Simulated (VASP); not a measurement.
# TaN (P-62m) in VASP: notebook

Runs on TaN. Level: PBEsol. Tasks: single point.

Program: VASP 6.6.1. These are calculated values, not measurements. Logs are shortened: lines on timing, memory, paths and dates and some standing lists are left out, and cuts for length are marked.

### 1 The cell of the first run

Symmetry: P-62m, No. 189, hexagonal system. The conventional cell has a = 5.179 Å, b = 5.179 Å, c = 2.896 Å, α = 90.00°, β = 90.00°, γ = 120.00°. Within 3.0 Å of Ta (site symmetry -6) lie 6 N at 2.15 Å and 5 Ta at 2.90 to 2.99 Å. Within 2.7 Å of Ta (site symmetry -62m) lie 3 N at 2.04 Å. N (site symmetry m2m) has 5 Ta at 2.04 to 2.15 Å and 6 N at 2.76 to 2.90 Å within 2.9 Å.

### 2 Single point, PBEsol

Input file INCAR:

```
SYSTEM = TaN
PREC = Accurate
ENCUT = 520
EDIFF = 1E-6
ISMEAR = 0
SIGMA = 0.1
LREAL = .FALSE.
LASPH = .TRUE.
NELM = 80
ALGO = Normal
ISIF = 2
LWAVE = .FALSE.
LCHARG = .TRUE.
GGA = PS
LELF = .TRUE.
LVHAR = .TRUE.
NBANDS = 33
```

Input file KPOINTS:

```
Automatic mesh
0
G
  12 12 12
  0 0 0
```

Input file POSCAR:

```
TaN
1.0
    5.1789208688      0.0000000000      0.0000000000
   -2.5894604344      4.4850770366      0.0000000000
    0.0000000000      0.0000000000      2.8959972790
Ta N
3 3
Direct
    0.3333333333      0.6666666667      0.5000000000
    0.6666666667      0.3333333333      0.5000000000
    0.0000000000      0.0000000000      0.0000000000
    0.3933709397      0.0000000000      0.0000000000
    0.6066290603      0.6066290603      0.0000000000
    0.0000000000      0.3933709397      0.0000000000
```

Potentials or basis: VASP PAW PBE potentials, release 64 (Ta_pv, N).

Launch:

```bash
> cat potpaw_PBE.64/Ta_pv/POTCAR potpaw_PBE.64/N/POTCAR > POTCAR
> mpirun -np 1 vasp_std > vasp.out
```

OUTCAR:

```text
SYSTEM = TaN
   PREC = Accurate
   ENCUT = 520
   EDIFF = 1E-6
   ISMEAR = 0
   LREAL = .FALSE.
   LASPH = .TRUE.
   NELM = 80
   ISIF = 2
   GGA = PS

 ion  position               nearest neighbor table
   1  0.333  0.667  0.500-   4 2.15   4 2.15   6 2.15   6 2.15   5 2.15   5 2.15   2 2.99   2 2.99
                             2 2.99   3 3.32   3 3.32   3 3.32   3 3.32   3 3.32   3 3.32
   2  0.667  0.333  0.500-   6 2.15   6 2.15   4 2.15   4 2.15   5 2.15   5 2.15   1 2.99   1 2.99
                             1 2.99   3 3.32   3 3.32   3 3.32   3 3.32   3 3.32   3 3.32
   3  0.000  0.000  0.000-   4 2.04   5 2.04   6 2.04   2 3.32   1 3.32   1 3.32   2 3.32   2 3.32
                             2 3.32   1 3.32   1 3.32   2 3.32   2 3.32   1 3.32   1 3.32
   4  0.393  0.000  0.000-   3 2.04   1 2.15   1 2.15   2 2.15   2 2.15
   5  0.607  0.607  0.000-   3 2.04   1 2.15   1 2.15   2 2.15   2 2.15
   6  0.000  0.393  0.000-   3 2.04   2 2.15   2 2.15   1 2.15   1 2.15

  LATTYP: Found a hexagonal cell.
 ALAT       =     5.1789208688
 C/A-ratio  =     0.5591893277

  Lattice vectors:

 A1 = (   5.1789208688,   0.0000000000,   0.0000000000)
 A2 = (  -2.5894604344,   4.4850770366,   0.0000000000)
 A3 = (   0.0000000000,   0.0000000000,   2.8959972790)

Analysis of symmetry for initial positions (statically):
=====================================================================
 Subroutine PRICEL returns:
 Original cell was already a primitive cell.

 Routine SETGRP: Setting up the symmetry group for a
 hexagonal supercell.

 Subroutine GETGRP returns: Found 12 space group operations
 (whereof 12 operations were pure point group operations)
 out of a pool of 24 trial point group operations.

The static configuration has the point symmetry D_3h.

Analysis of symmetry for dynamics (positions and initial velocities):
=====================================================================
 Subroutine PRICEL returns:
 Original cell was already a primitive cell.

 Routine SETGRP: Setting up the symmetry group for a
 hexagonal supercell.

 Subroutine GETGRP returns: Found 12 space group operations
 (whereof 12 operations were pure point group operations)
 out of a pool of 24 trial point group operations.

The dynamic configuration has the point symmetry D_3h.

 Subroutine INISYM returns: Found 12 space group operations
 (whereof 12 operations are pure point group operations),
 and found     1 'primitive' translations

----------------------------------------------------------------------------------------

                                     Primitive cell

  volume of cell :      67.2678

  direct lattice vectors                    reciprocal lattice vectors
     5.178920869  0.000000000  0.000000000     0.193090419  0.111480805  0.000000000
    -2.589460434  4.485077037  0.000000000     0.000000000  0.222961611  0.000000000
     0.000000000  0.000000000  2.895997279     0.000000000  0.000000000  0.345304192

  length of vectors
     5.178920869  5.178920869  2.895997279     0.222961611  0.222961611  0.345304192

  position of ions in fractional coordinates (direct lattice)
     0.333333333  0.666666667  0.500000000
     0.666666667  0.333333333  0.500000000
     0.000000000  0.000000000  0.000000000
     0.393370940  0.000000000  0.000000000
     0.606629060  0.606629060  0.000000000
     0.000000000  0.393370940  0.000000000

  ion indices of the primitive-cell ions
   primitive index   ion index
                 1           1
                 2           2
                 3           3
                 4           4
                 5           5
                 6           6

----------------------------------------------------------------------------------------

 KPOINTS: Automatic mesh

Automatic generation of k-mesh.
 Grid dimensions read from file:
 generate k-points for:   12   12   12

 Generating k-lattice:

  Cartesian coordinates                     Fractional coordinates (reciprocal lattice)
     0.016090868  0.009290067  0.000000000     0.083333333  0.000000000  0.000000000
     0.000000000  0.018580134  0.000000000     0.000000000  0.083333333  0.000000000
     0.000000000  0.000000000  0.028775349     0.000000000  0.000000000  0.083333333

  Length of vectors
     0.018580134  0.018580134  0.028775349

  Shift w.r.t. Gamma in fractional coordinates (k-lattice)
     0.000000000  0.000000000  0.000000000

 Subroutine IBZKPT returns following result:
 ===========================================

 Found    133 irreducible k-points:

 Following reciprocal coordinates:
            Coordinates               Weight
  0.000000  0.000000  0.000000      1.000000
  0.083333 -0.000000  0.000000      6.000000
  0.166667 -0.000000  0.000000      6.000000
  0.250000 -0.000000  0.000000      6.000000
  0.333333 -0.000000  0.000000      6.000000
  0.416667 -0.000000  0.000000      6.000000
[... 16 lines left out ...]
  0.250000 -0.000000  0.083333     12.000000
  0.333333 -0.000000  0.083333     12.000000
 [... further k-points ...]
   k-points           NKPTS =    133   k-points in BZ     NKDIM =    133   number of bands    NBANDS=     33
   number of dos      NEDOS =    301   number of ions     NIONS =      6
   total plane-waves  NPLWV =  38400
   dimension x,y,z NGX =    40 NGY =   40 NGZ =   24
   dimension x,y,z NGXF=    80 NGYF=   80 NGZF=   48
   ions per type =               3   3
   NGX,Y,Z   is equivalent  to a cutoff of  12.84, 12.84, 13.78 a.u.
   NGXF,Y,Z  is equivalent  to a cutoff of  25.68, 25.68, 27.55 a.u.
 SYSTEM =  TaN
   PREC   = accura    normal or accurate (medium, high low for compatibility)
   ISTART =      0    job   : 0-new  1-cont  2-samecut
   ICHARG =      2    charge: 1-file 2-atom 10-const
   ISPIN  =      1    spin polarized calculation?
   LNONCOLLINEAR =      F non collinear calculations
   LSORBIT =      F    spin-orbit coupling
   LASPH  =      T    aspherical Exc in radial PAW
   ENCUT  =  520.0 eV  38.22 Ry    6.18 a.u.   9.63  9.63  5.38*2*pi/ulx,y,z
   NELM   =     80;   NELMIN=  2; NELMDL= -5     # of ELM steps
   EDIFF  = 0.1E-05   stopping-criterion for ELM
   LREAL  =      F    real-space projection
   EDIFFG = 0.1E-04   stopping-criterion for IOM
   NSW    =      0    number of steps for IOM
   IBRION =     -1    ionic relax: 0-MD 1-quasi-New 2-CG
   NFREE  =      0    steps in history (QN), initial steepest desc. (CG)
   ISIF   =      2    stress and relaxation
   ISYM   =      2    0-nonsym 1-usesym 2-fastsym
   POTIM  = 0.5000    time-step for ionic-motion
   TEBEG  =    0.0;   TEEND  =   0.0 temperature during run
   PSTRESS=    0.0 pullay stress
   NELECT =      48.0000    total number of electrons
   NUPDOWN=      -1.0000    fix difference up-down
   EMIN   =  10.00;   EMAX   =-10.00  energy-range for DOS
   EFERMI =   0.00;   METHOD = LEGACY
   ISMEAR =     0;   SIGMA  =   0.10  broadening in eV -4-tet -1-fermi 0-gaus
   EFERMI_NEDOS =   21; number of points for ismear=-14 and -15
   IALGO  =     38    algorithm
   IMIX   =      4    mixing-type and parameters
     AMIX     =   0.40;   BMIX     =  1.00
     AMIX_MAG =   1.60;   BMIX_MAG =  1.00
  volume/ion in A,a.u.               =      11.21        75.66
  Fermi-wavevector in a.u.,A,eV,Ry     =   1.462916  2.764511 29.118154  2.140124
  Thomas-Fermi vector in A             =   2.579073
   LORBIT       =      0    0 simple, 1 ext, 2 COOP (PROOUT), +10 PAW based schemes
   GGA     = PS    functional components
   LHFCALC =     F    Hartree Fock is set to
   AEXX    =    0.0000 exact exchange contribution
   IVDW    =     0    specifies the selected vdW correction
   LEPSILON=     F    determine dielectric tensor
   LRPA    =     F    only Hartree local field effects (RPA)
 non-spin polarized calculation
 Gauss-broadening in eV      SIGMA  =   0.10
  energy-cutoff  :      520.00
  volume of cell :       67.27
 maximum number of plane-waves:      1836
 NGX is ok and might be reduce to    40

 number of electron      48.0000000 magnetization

 Free energy of the ion-electron system (eV)
  ---------------------------------------------------
  ext. energy  EPLUGINS =         0.00000000
  ---------------------------------------------------
  free energy    TOTEN  =       -71.45037028 eV

  energy without entropy =      -71.44813309  energy(sigma->0) =      -71.44925168

 E-fermi :   8.3872     XC(G=0): -13.2242

 val. band max:        8.3571054747   @ k =   0.2500  -0.0000   0.1667
 cond. band min:       8.3962967996   @ k =   0.1667  -0.0000   0.0000
 fundamental gap:      0.0391913249
 Fermi energy:         8.3872119813

 k-point     1 :       0.0000    0.0000    0.0000
  band No.  band energies     occupation
      1     -27.8736      2.00000
      2     -27.8736      2.00000
      3     -27.5096      2.00000
      4     -27.5096      2.00000
      5     -27.3182      2.00000
      6     -27.2052      2.00000
[... 25 lines left out ...]
     32      11.5333      0.00000
     33      11.5333      0.00000

 k-point     2 :       0.0833   -0.0000    0.0000
  band No.  band energies     occupation
      1     -27.8805      2.00000
      2     -27.8727      2.00000
      3     -27.5022      2.00000
      4     -27.5006      2.00000
      5     -27.3164      2.00000
      6     -27.2068      2.00000
[... 25 lines left out ...]
     32      11.5084      0.00000
     33      11.5886      0.00000
[... 754 lines left out ...]
     32      11.8525      0.00000
     33      12.2469      0.00000

 k-point    24 :       0.3333   -0.0000    0.0833
  band No.  band energies     occupation
      1     -27.9261      2.00000
      2     -27.8089      2.00000
      3     -27.4999      2.00000
      4     -27.4113      2.00000
      5     -27.3626      2.00000
      6     -27.2882      2.00000
[... 25 lines left out ...]
     32      12.0346      0.00000
     33      12.2418      0.00000

 [... further k-points ...]

------------------------ aborting loop because EDIFF is reached ----------------------------------------

  FORCE on cell =-STRESS in cart. coord.  units (eV):
  Direction    XX          YY          ZZ          XY          YZ          ZX
  --------------------------------------------------------------------------------------
  -------------------------------------------------------------------------------------
  Total        0.3835376      0.3835376      0.3363844      0.0000000      0.0000000      0.0000000
  in kB        9.1350552      9.1350552      8.0119658      0.0000000      0.0000000      0.0000000
  external PRESSURE =       8.7606920 kB  Pullay stress =       0.0000000 kB

 VOLUME and BASIS-vectors are now :
 -----------------------------------------------------------------------------
  energy-cutoff  :      520.00
  volume of cell :       67.27
      direct lattice vectors                 reciprocal lattice vectors
     5.178920869  0.000000000  0.000000000     0.193090419  0.111480805  0.000000000
    -2.589460434  4.485077037  0.000000000     0.000000000  0.222961611  0.000000000
     0.000000000  0.000000000  2.895997279     0.000000000  0.000000000  0.345304192

 POSITION                                       TOTAL-FORCE (eV/Angst)
 -----------------------------------------------------------------------------------
     -0.00000      2.99005      1.44800         0.000000      0.000000     -0.000000
      2.58946      1.49503      1.44800        -0.000000     -0.000000     -0.000000
      0.00000      0.00000      0.00000        -0.000000     -0.000000     -0.000000
      2.03724      0.00000      0.00000         0.009160      0.000000      0.000000
      1.57084      2.72078      0.00000        -0.004580     -0.007933     -0.000000
     -1.01862      1.76430      0.00000        -0.004580      0.007933     -0.000000
 -----------------------------------------------------------------------------------
    total drift:                               -0.000002     -0.000003      0.000000

  FREE ENERGIE OF THE ION-ELECTRON SYSTEM (eV)
  ---------------------------------------------------
  free  energy   TOTEN  =       -71.4503702778 eV

  energy  without entropy=      -71.4481330864  energy(sigma->0) =      -71.44925168
```

It took 2.1 min on 1 thread of Intel Xeon 6975P-C (Granite Rapids), shared host; peak memory 0.35 GiB.

What came out:

| Property | Result |
| --- | --- |
| Free energy | -71.4504 eV |
| Pressure | 0.9 GPa |
| Largest force | 0.009 eV/Å |
| Band gap on the k mesh | zero (bands 24 and 25 overlap by 3.21 eV) |

Forces on the atoms (eV/Å):
```
Ta   0.000  0.000  0.000
Ta   0.000  0.000  0.000
Ta   0.000  0.000  0.000
N    0.009  0.000  0.000
N   -0.005 -0.008  0.000
N   -0.005  0.008  0.000
```

Stress tensor (GPa, compression positive):
```
0.91 0.00 0.00
0.00 0.91 0.00
0.00 0.00 0.80
```

Caveat: the PAW data sets were made with another functional, which shifts forces and pressure a little; spin-orbit coupling is left out, which moves the levels of the heavy elements.

### 3 Single point, PBEsol (biaxial strain in the a-b plane: +1.0 %, then relaxed in part)

Input file INCAR:

```
SYSTEM = TaN
ALGO = Normal
EDIFF = 1E-6
ENCUT = 520
GGA = PS
ISIF = 2
ISMEAR = 0
LASPH = .TRUE.
LCHARG = .FALSE.
LREAL = .FALSE.
LWAVE = .FALSE.
NBANDS = 33
NELM = 60
PREC = Accurate
SIGMA = 0.1
```

Input file KPOINTS:

```
k-points
0
G
  12 12 12
  0 0 0
```

Input file POSCAR:

```
TaN
1.0
    5.2307100775      0.0000000000      0.0000000000
   -2.6153550387      4.5299278069      0.0000000000
    0.0000000000      0.0000000000      2.8816243516
Ta N
3 3
Direct
    0.3333333333      0.6666666667      0.5000000000
    0.6666666667      0.3333333333      0.5000000000
    0.0000000000      0.0000000000      0.0000000000
    0.3920341981      0.0000000000      0.0000000000
    0.6079658019      0.6079658019      0.0000000000
    0.0000000000      0.3920341981      0.0000000000
```

Potentials or basis: VASP PAW PBE potentials, release 64 (Ta_pv, N).

Launch:

```bash
> cat potpaw_PBE.64/Ta_pv/POTCAR potpaw_PBE.64/N/POTCAR > POTCAR
> mpirun -np 1 vasp_std > vasp.out
```

OUTCAR:

```text
SYSTEM = TaN
   EDIFF = 1E-6
   ENCUT = 520
   GGA = PS
   ISIF = 2
   ISMEAR = 0
   LASPH = .TRUE.
   LREAL = .FALSE.
   NELM = 60
   PREC = Accurate

 ion  position               nearest neighbor table
   1  0.333  0.667  0.500-   4 2.16   4 2.16   6 2.16   6 2.16   5 2.16   5 2.16   2 3.02   2 3.02
                             2 3.02   3 3.35   3 3.35   3 3.35   3 3.35   3 3.35   3 3.35
   2  0.667  0.333  0.500-   6 2.16   6 2.16   4 2.16   4 2.16   5 2.16   5 2.16   1 3.02   1 3.02
                             1 3.02   3 3.35   3 3.35   3 3.35   3 3.35   3 3.35   3 3.35
   3  0.000  0.000  0.000-   6 2.05   5 2.05   4 2.05   2 3.35   1 3.35   1 3.35   2 3.35   1 3.35
[... 1077 lines left out ...]
  Total       -2.4787280     -2.4787280      0.3209274     -0.0000000      0.0000000      0.0000000
  in kB      -58.1634506    -58.1634506      7.5305731     -0.0000000      0.0000000      0.0000000
  external PRESSURE =     -36.2654427 kB  Pullay stress =       0.0000000 kB

 VOLUME and BASIS-vectors are now :
 -----------------------------------------------------------------------------
  energy-cutoff  :      520.00
  volume of cell :       68.28
      direct lattice vectors                 reciprocal lattice vectors
     5.230710078  0.000000000  0.000000000     0.191178633  0.110377035  0.000000000
    -2.615355039  4.529927807  0.000000000     0.000000000  0.220754070  0.000000000
     0.000000000  0.000000000  2.881624352     0.000000000  0.000000000  0.347026495

 POSITION                                       TOTAL-FORCE (eV/Angst)
 -----------------------------------------------------------------------------------
     -0.00000      3.01995      1.44081         0.000000      0.000000      0.000000
      2.61536      1.50998      1.44081         0.000000      0.000000      0.000000
      0.00000      0.00000      0.00000         0.000000      0.000000      0.000000
      2.05062      0.00000      0.00000         0.005428      0.000000      0.000000
      1.59005      2.75404      0.00000        -0.002714     -0.004701      0.000000
     -1.02531      1.77589      0.00000        -0.002714      0.004701     -0.000000
 -----------------------------------------------------------------------------------
    total drift:                               -0.000001     -0.000002      0.000000

  FREE ENERGIE OF THE ION-ELECTRON SYSTEM (eV)
  ---------------------------------------------------
  free  energy   TOTEN  =       -71.4285351464 eV

  energy  without entropy=      -71.4259304503  energy(sigma->0) =      -71.42723280
```

stdout:

```text
POSCAR found type information on POSCAR TaN
 POSCAR found :  2 types and       6 ions
 scaLAPACK will be used
 -----------------------------------------------------------------------------
|                                                                             |
|                                                                             |
|     You enforced a specific xc type in the INCAR file but a different       |
|     I HOPE YOU KNOW WHAT YOU ARE DOING!                                     |
|                                                                             |
 -----------------------------------------------------------------------------

 LDA part: xc-table for (Slater+PW92), standard interpolation
 POSCAR, INCAR and KPOINTS ok, starting setup
 FFT: planning ... GRIDC
 FFT: planning ... GRID_SOFT
 FFT: planning ... GRID
 WAVECAR not read
 entering main loop
```

Wall time 2 min (1 thread of Intel Xeon 6975P-C (Granite Rapids), shared host); peak memory 0.35 GiB.

Results:

* Free energy: -71.4285 eV
* Pressure: -3.6 GPa
* Largest force: 0.005 eV/Å
* Band gap on the k mesh: zero (bands 24 and 25 overlap by 3.08 eV)

Forces in eV/Å, atoms in the order of the input:
```
Ta   0.000  0.000  0.000
Ta   0.000  0.000  0.000
Ta   0.000  0.000  0.000
N    0.005  0.000  0.000
N   -0.003 -0.005  0.000
N   -0.003  0.005  0.000
```

Stress tensor (GPa, compression positive):
```
-5.82  0.00  0.00
 0.00 -5.82  0.00
 0.00  0.00  0.75
```

Caveat: the cell differs from its parent crystal (biaxial strain in the a-b plane: +1.0 %, then relaxed in part); the stress differs along the axes, from -6 to 1 GPa; the PAW data sets were made with another functional, which shifts forces and pressure a little; spin-orbit coupling is left out, which moves the levels of the heavy elements.

The gap in the log of VASP goes by the Fermi energy; the results here count the filled bands.